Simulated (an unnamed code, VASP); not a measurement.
Two plane-wave programs on Ag2Pt19

```
CELL_PARAMETERS angstrom
4.16203 2.40295 0.00000
0.00000 4.80590 0.00000
0.00000 0.00000 30.59313
ATOMIC_POSITIONS crystal
Pt 0.00000 0.00000 0.27106
Pt 0.33333 0.33333 0.27106
Pt 0.66667 0.66667 0.27115
Pt 0.33321 0.00012 0.34773
Pt 0.66667 0.33321 0.34773
Pt 0.00012 0.66667 0.34773
Pt 0.66667 0.99978 0.42349
Pt 0.99978 0.33355 0.42349
Pt 0.33355 0.66667 0.42349
Pt 0.00000 0.00000 0.49910
Pt 0.33333 0.33333 0.49910
Pt 0.66667 0.66667 0.49946
Pt 0.33227 0.00106 0.57525
Pt 0.66667 0.33227 0.57525
Pt 0.00106 0.66667 0.57525
Pt 0.66667 0.00337 0.65193
Pt 0.00337 0.32996 0.65193
Pt 0.32996 0.66667 0.65193
Pt 0.66667 0.66667 0.72403
Ag 0.00000 0.00000 0.73493
Ag 0.33333 0.33333 0.73493
```

Alike in both runs: functional PBE; k mesh 10 × 10 × 1; occupations gaussian, width 0.1 eV; no spin polarisation.

The unnamed code relaxed the structure, and its values are those at the end. VASP's run is a single point on that final structure, the one shown.

|  | VASP | unnamed code |
| --- | --- | --- |
| version | VASP 6.6.1 | unnamed code |
| potentials or method | VASP PAW PBE potentials, release 64 (Pt, Ag) | scalar-relativistic, plane waves, PAW |
| plane-wave cutoff (eV) | 520 | 420 |
| valence electrons in the cell | 212 | 380 |

|  | VASP | unnamed code | unnamed code less VASP |
| --- | --- | --- | --- |
| gap on the k mesh at the Fermi level (eV) | none | none | - |
| rms of the force components (eV/Å) | 0.005 | 0.001 | -0.0048 |

A gap of «none» marks a metal or a gap that the smearing closes. VASP's potentials hold 212 valence electrons a cell and the unnamed code's 380, so a difference there can come from the potentials and not from the codes. The unnamed code's warnings: xc potential rough in thin density.

Spin-orbit coupling is off throughout.

Time and hardware:

- unnamed code: 237 s of wall time on 4 threads of an Intel Xeon Platinum 8488C (Sapphire Rapids), started by `dft run input.yaml --threads 4 --pin off --max-ram 8192MiB --backend cpu --events-out ev --progress --plain --runs-dir out`.

Each run was timed once on a host shared with other jobs, which can slow it. The unnamed code's time covers its whole relaxation, of 5 steps. The unnamed code was a development build. These times show the scale of the cost.
